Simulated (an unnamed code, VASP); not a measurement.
One calculation of AlNi3, two programs

Contents of INCAR:

```
ALGO = Fast
EDIFF = 1E-6
ENCUT = 520
GGA = PS
ISIF = 2
ISMEAR = 0
LASPH = True
LCHARG = False
LREAL = False
LWAVE = False
NBANDS = 24
NELM = 80
PREC = Accurate
SIGMA = 0.1
```

KPOINTS

```
k-points
0
Gamma
  14 14 14
```

POSCAR

```
AlNi3
1.0
    0.0000000000      2.8261166767      2.8261166767
    2.8261166767      0.0000000000      2.8261166767
    2.8261166767      2.8261166767      0.0000000000
Al Ni
1 3
Direct
    0.5000000000      0.5000000000      0.5000000000
    0.2500000000      0.2500000000      0.2500000000
    0.0000000000      0.0000000000      0.0000000000
    0.7500000000      0.7500000000      0.7500000000
```

Input for the unnamed code:

```yaml
crystal:
  lattice:
    - [0.0, 2.8261166767, 2.8261166767]
    - [2.8261166767, 0.0, 2.8261166767]
    - [2.8261166767, 2.8261166767, 0.0]
  atoms:
    - { symbol: Al, position: [0.5, 0.5, 0.5] }
    - { symbol: Ni, position: [0.25, 0.25, 0.25] }
    - { symbol: Ni, position: [0.0, 0.0, 0.0] }
    - { symbol: Ni, position: [0.75, 0.75, 0.75] }
basis:
  ecutwfc: 420
kpoints:
  mp_grid: { grid: [14, 14, 14] }
hamiltonian:
  xc: pbesol
scf:
  occupations: { method: gaussian, width: 0.1 }
output:
  forces: true
  stress: true
  eigenvalues: true
```

Alike in both runs: task single point; functional PBEsol; k mesh 14 × 14 × 14; occupations gaussian, width 0.1 eV; no spin polarisation.

|  | VASP | unnamed code |
| --- | --- | --- |
| version | VASP 6.6.1 | unnamed code |
| potentials or method | VASP PAW PBE potentials, release 64 (Al, Ni) | scalar-relativistic, plane waves, PAW |
| plane-wave cutoff (eV) | 520 | 420 |
| valence electrons in the cell | 33 | 57 |

```csv
,VASP,unnamed code,unnamed code less VASP
gap on the k mesh at the Fermi level (eV),none,none,-
pressure (GPa),-5.4,-5.5,-0.13
```

VASP's potentials were made for PBE, not for PBEsol. A gap of «none» marks a metal or a gap that the smearing closes. With one functional, cell and mesh, what is left measures potentials, basis and numerics. VASP's potentials hold 33 valence electrons a cell and the unnamed code's 57, so a difference there can come from the potentials and not from the codes.

Cost of the runs:

|  | unnamed code | VASP |
| --- | --- | --- |
| wall time | 16 s | not given |
| run on | 1 thread | 1 core |
| processor | Intel Xeon at 2.5 GHz (Skylake/Cascade Lake) | Intel Xeon 6975P-C (Granite Rapids) |
| launch command | `dft run input.yaml --threads 1 --pin off --max-ram 2560MiB --backend cpu --events-out ev --progress --plain --runs-dir out` | `mpirun -np 1 vasp_std > vasp.out` |

Each run was timed once on a shared host, so it is rough. A run may also have computed things that aren't shown. The unnamed code was a development build.
